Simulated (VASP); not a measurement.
A run of VASP 6.6.1 is set up as follows.

File INCAR:

```
PREC = Accurate
ENCUT = 600
EDIFF = 1E-6
ISMEAR = 0
SIGMA = 0.01
LREAL = F
LASPH = T
NELM = 120
ALGO = Normal
ISIF = 2
LWAVE = F
LCHARG = F
GGA = PE
NBANDS = 16
GGA_COMPAT = F
```

The input KPOINTS:

```
Automatic mesh
0
Gamma
  6 6 4
```

The input POSCAR:

```
AlN
1.0
    3.2923467877      0.0000000000      0.0000000000
   -1.6461733939      2.8512559562      0.0000000000
    0.0000000000      0.0000000000      4.1369586102
Al N
2 2
Direct
    0.3333333333      0.6666666667      0.2500000000
    0.6666666667      0.3333333333      0.7500000000
    0.6666666667      0.3333333333      0.2500000000
    0.3333333333      0.6666666667      0.7500000000
```

Potentials or basis: VASP PAW PBE potentials, release 64 (Al, N).

Command:

```sh
$ cat potpaw_PBE.64/Al/POTCAR potpaw_PBE.64/N/POTCAR > POTCAR
$ mpirun -np 1 vasp_std > vasp.out
```

(1) Predict the band gap on the k mesh.

(2) Predict the pressure.

## Answers

(1) 3.47 eV, direct.

(2) 5.0 GPa.

The PBE single point behind this (4 atoms in its input) took 11 s of wall time on one MPI rank of AMD EPYC 9R14 (Zen 4). The host was shared with other jobs.
